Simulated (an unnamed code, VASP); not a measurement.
**One calculation of In2O3, two programs**

```
In O
1.0
    -2.78820    4.82931    0.00000
    -5.57641    0.00000    0.00000
    -2.78820    1.60977    4.91787
In O
4 6
Direct
  0.14275 0.14275 0.57176
  0.35725 0.35725 0.92824
  0.85725 0.85725 0.42824
  0.64275 0.64275 0.07176
  0.25000 0.95338 0.25000
  0.54662 0.25000 0.25000
  0.95338 0.54662 0.25000
  0.75000 0.04662 0.75000
  0.45338 0.75000 0.75000
  0.04662 0.45338 0.75000
```

Alike in both runs: task single point; functional PBE; k mesh 4 × 4 × 4; occupations gaussian, width 0.1 eV; no spin polarisation.

|  | VASP | unnamed code |
| --- | --- | --- |
| version | VASP 6.6.1 | unnamed code |
| potentials or method | VASP PAW PBE potentials, release 64 (In_d, O) | scalar-relativistic, plane waves, PAW |
| plane-wave cutoff (eV) | 520 | 420 |
| valence electrons in the cell | 88 | 88 |

The unnamed code gave:

* gap on the k mesh at the Fermi level (eV): 0.97
* least direct gap on the mesh (eV): 1.04
* pressure (GPa): 0.0
* traceless stress, the component that is largest in VASP (GPa): 0.03
* rms of the force components (eV/Å): 0.004

Question: What did VASP give for the same quantities?

Answer: gap on the k mesh at the Fermi level (eV): 0.96; least direct gap on the mesh (eV): 1.04; pressure (GPa): 0.3; traceless stress, the component that is largest in VASP (GPa): -0.09; rms of the force components (eV/Å): 0.011.

Atom by atom the forces differ by 0.007 eV/Å (rms over components). The functional is the same, so the differences come from potentials, cutoffs and numerics.

Time and hardware:

- unnamed code: 2.9 s of wall time on 1 thread of an Intel Xeon 6975P-C (Granite Rapids), started by `dft run input.yaml --threads 1 --pin off --max-ram 2560MiB --backend cpu --events-out ev --progress --plain --runs-dir out`.

Each time is that of a single run on a host shared with other jobs, which can slow it. A time includes anything else that the run computed. The unnamed code was a development build. These times show the scale of the cost.
